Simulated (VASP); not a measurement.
Write the native input for VASP 6.6.1 that does the following.

```yaml
Task: single point
Functional: PBE
Potentials_or_basis: VASP PAW PBE potentials, release 64 (Ac, Sb)
Cutoff: 520 eV
k_mesh: 8 × 8 × 8
Occupations: gaussian, width 0.05 eV
Spin: no spin polarisation
Dipole_correction: no
Further_INCAR_settings: ALGO = Normal; EDIFF = 1e-06; NBANDS = 15
```

The structure of AcSb lies in POSCAR:

```
AcSb
1.0
    0.0000000000      3.8131917093      3.8131917093
    3.8131917093      0.0000000000      3.8131917093
    3.8131917093      3.8131917093      0.0000000000
Ac Sb
1 1
Direct
    0.0000000000      0.0000000000      0.0000000000
    0.2500000000      0.2500000000      0.2500000000
```

These files were run (other wordings do the same):

INCAR

```
PREC = Accurate
ENCUT = 520
EDIFF = 1E-6
ISMEAR = 0
SIGMA = 0.05
LREAL = False
LASPH = True
NELM = 100
ALGO = Normal
ISIF = 2
LWAVE = False
LCHARG = False
GGA = PE
NBANDS = 15
```

KPOINTS

```
Automatic mesh
0
Gamma
  8 8 8
```

Potentials or basis: VASP PAW PBE potentials, release 64 (Ac, Sb).

Run with:

```sh
$ cat potpaw_PBE.64/Ac/POTCAR potpaw_PBE.64/Sb/POTCAR > POTCAR
$ mpirun -np 1 vasp_std > vasp.out
```

It gave:

```yaml
Pressure: -1.1 GPa
Band_gap_on_the_k_mesh: 1.39 eV
```

Caveat: spin-orbit coupling is left out, which moves the levels of the heavy elements.

Run time: 43 s on 1 thread of Intel(R) Xeon(R) Platinum 8488C (Sapphire Rapids) (shared host), peak memory 0.27 GiB.
